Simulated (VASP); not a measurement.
Input of a VASP 6.6.1 run:

Contents of INCAR:

```
ALGO = Normal ; EDIFF = 1E-7
EDIFFG = -0.04 ; ENCUT = 500
GGA = PS ; GGA_COMPAT = False
IBRION = 2 ; ISIF = 3
ISMEAR = 0 ; LASPH = True
LCHARG = False ; LREAL = False
LWAVE = False ; NELM = 120
NELMIN = 4 ; NSW = 90
PREC = Accurate ; SIGMA = 0.1
```

Contents of KPOINTS:

```
k-points
0
Gamma
  9 9 9
```

The input POSCAR:

```
Rh
1.0
    1.4365265516      0.8293789913      1.8550285964
   -1.4365265516      0.8293789913      1.8550285964
    0.0000000000     -1.6587579825      1.8550285964
Rh
1
Direct
    0.0000000000      0.0000000000      0.0000000000
```

Potentials or basis: VASP PAW PBE potentials, release 64 (Rh_pv).

Command:

```console
$ cat potpaw_PBE.64/Rh_pv/POTCAR > POTCAR
$ mpirun -np 1 vasp_std > vasp.out
```

Q: Predict the relaxed cell.

A: a = 2.670 Å, b = 2.670 Å, c = 2.670 Å, α = 60.08°, β = 60.08°, γ = 60.08°.

Q: What does it give for the space group after relaxing (to 0.05 Å)?

A: Fm-3m (No. 225).

The path:
| step | energy change (eV) | largest force (eV/Å) | pressure (GPa) | volume (Å³) |
| --- | --- | --- | --- | --- |
| 1 | 0.0000 | 0.0000 | 24.94 | 13.26 |
| 2 | -0.0509 | 0.0000 | -37.80 | 17.15 |
| 3 | -0.4151 | 0.0000 | -22.85 | 15.12 |
| 4 | -0.2337 | 0.0000 | 34.09 | 12.66 |
| 5 | -0.6081 | 0.0000 | -10.70 | 14.04 |
| 6 | -0.5745 | 0.0000 | 20.16 | 12.74 |
| 7 | -0.6330 | 0.0000 | -0.37 | 13.50 |
| 8 | -0.6330 | 0.0000 | -0.08 | 13.49 |

Caveat: the PAW data sets were made with another functional, which shifts forces and pressure a little.

Time and hardware: the PBEsol cell relaxation behind this took 27 s of wall time on one MPI rank of Intel Xeon 6975P-C (Granite Rapids). The host was shared, so the time is rough.
